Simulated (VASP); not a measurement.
Runs of VASP 6.6.1 on LiCl. The structure is cubic, space group Pm-3m (No. 221). The conventional cell has a = 3.271 Å, b = 3.271 Å, c = 3.271 Å, α = 90.00°, β = 90.00°, γ = 90.00°. Within 3.7 Å of Li (site symmetry m-3m) lie 8 Cl at 2.83 Å and 6 Li at 3.27 Å. Within 3.7 Å of Cl (site symmetry m-3m) lie 8 Li at 2.83 Å and 6 Cl at 3.27 Å. 

```csv
level,k mesh,cutoff (eV),grid for exact exchange (PRECFOCK),share of exact exchange,screening parameter,gap on the mesh (eV),pressure (GPa)
PBE,8 × 8 × 8,750,-,-,-,4.43,0.2
r2SCAN,4 × 4 × 4,830,-,-,-,(b),-0.1
PBE,4 × 4 × 4,750,-,-,-,4.41,0.5
HSE06,4 × 4 × 4,650,Normal,0.25,0.2079 1/Å,(a),-0.1
r2SCAN,2 × 2 × 2,830,-,-,-,(c),7.1
PBE,6 × 6 × 6,750,-,-,-,4.43,0.2
PBEsol,4 × 4 × 4,750,-,-,-,4.26,-1.0
```

Alike in all rows: task single point; potentials or basis VASP PAW PBE potentials, release 64 (Li_sv, Cl); no spin polarisation; cell as given; smearing gaussian 0.01 eV.

Problem. Fill in the values left out.

Solution. (a) 5.69; (b) 5.36; (c) 5.15.

Caveats: some runs use coarse meshes; the structure was generated, so it needn't be the stable form of LiCl; the PAW data sets were made with another functional, which shifts forces and pressure a little (at least some runs).

A k mesh can miss the band edges.

Wall times with 2 atoms in the input: PBEsol single point, 5.6 s; PBE single point (3 runs), 6.3 to 15 s each; r2SCAN single point (2 runs), 16 to 25 s each; HSE06 single point, 2.6 min. They ran on one MPI rank of AMD EPYC 7R13 (Zen 3). Launch command: `mpirun -np 1 vasp_std > vasp.out`. The times give a sense of scale, and aren't a controlled comparison. The hosts were shared with other jobs, which can slow a run.
